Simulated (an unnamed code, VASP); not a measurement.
BeSi3Hg2 in VASP and in the unnamed code

Contents of INCAR:

```
PREC = Accurate
ENCUT = 550
EDIFF = 1E-7
ISMEAR = 0
SIGMA = 0.1
LREAL = F
LASPH = T
NELM = 120
ALGO = Normal
ISIF = 3
LWAVE = F
LCHARG = F
GGA = PE
IBRION = 2
NSW = 90
EDIFFG = -0.04
GGA_COMPAT = F
NELMIN = 4
```

The input KPOINTS:

```
regular mesh
0
Gamma
  6 6 6
```

The input POSCAR:

```
BeSi3Hg2
1.0
    5.7564301925      0.0000000000      0.0000000000
   -2.8782150962      4.9852147817      0.0000000000
    0.0000000000      0.0000000000      3.5051932808
Be Si Hg
1 3 2
Direct
    0.0000000000      0.0000000000      0.0000000000
    0.5000000000      0.0000000000      0.5000000000
    0.5000000000      0.5000000000      0.5000000000
    0.0000000000      0.5000000000      0.5000000000
    0.3333333333      0.6666666667      0.0000000000
    0.6666666667      0.3333333333      0.0000000000
```

Input for the unnamed code:

```yaml
crystal:
  lattice:
    - [5.7564301925, 0.0, 0.0]
    - [-2.8782150962, 4.9852147817, 0.0]
    - [0.0, 0.0, 3.5051932808]
  atoms:
    - { symbol: Be, position: [0.0, 0.0, 0.0] }
    - { symbol: Si, position: [0.5, 0.0, 0.5] }
    - { symbol: Si, position: [0.5, 0.5, 0.5] }
    - { symbol: Si, position: [0.0, 0.5, 0.5] }
    - { symbol: Hg, position: [0.3333333333, 0.6666666667, 0.0] }
    - { symbol: Hg, position: [0.6666666667, 0.3333333333, 0.0] }
basis:
  ecutwfc: 420
kpoints:
  mp_grid: { grid: [6, 6, 6] }
hamiltonian:
  xc: pbe
scf:
  occupations: { method: gaussian, width: 0.1 }
  lower_state_search: "off"
output:
  forces: true
  stress: true
  eigenvalues: true
relax:
  adjacent_minimum: "off"
  f_tol: 0.04
  max_steps: 70
  cell: { stress_tol: 0.4 }
```

Alike in both runs: task relaxation of cell and atoms; functional PBE; k mesh 6 × 6 × 6; occupations gaussian, width 0.1 eV; no spin polarisation.

|  | VASP | unnamed code |
| --- | --- | --- |
| version | VASP 6.6.1 | unnamed code |
| potentials or method | VASP PAW PBE potentials, release 64 (Be, Si, Hg_sv_GW) | scalar-relativistic, plane waves, PAW |
| plane-wave cutoff (eV) | 550 | 420 |
| valence electrons in the cell | 54 | 54 |

|  | VASP | unnamed code | unnamed code less VASP |
| --- | --- | --- | --- |
| gap on the k mesh at the Fermi level, each at its own relaxed structure (eV) | none | none | - |
| relaxed volume (Å³/atom) | 18.67 | 20.81 | +2.141 |
| relaxed length of the cell vector where the two differ most in proportion (Å) | 5.108 | 6.295 | +1.1872 |

A gap of «none» marks a metal or a gap that the smearing closes. One of these differences is far larger than is usual between the two programs; its cause wasn't traced.

Spin-orbit coupling is off throughout.

How long it took:

- unnamed code: 171 s of wall time on 1 thread of an Arm Neoverse V1, started by `dft run input.yaml --threads 1 --pin off --max-ram 2560MiB --backend cpu --events-out ev --progress --plain --runs-dir out`.

Each run was timed once on a host shared with other jobs, which can slow it. The unnamed code's time covers its whole relaxation, of 29 steps. The unnamed code was a development build.
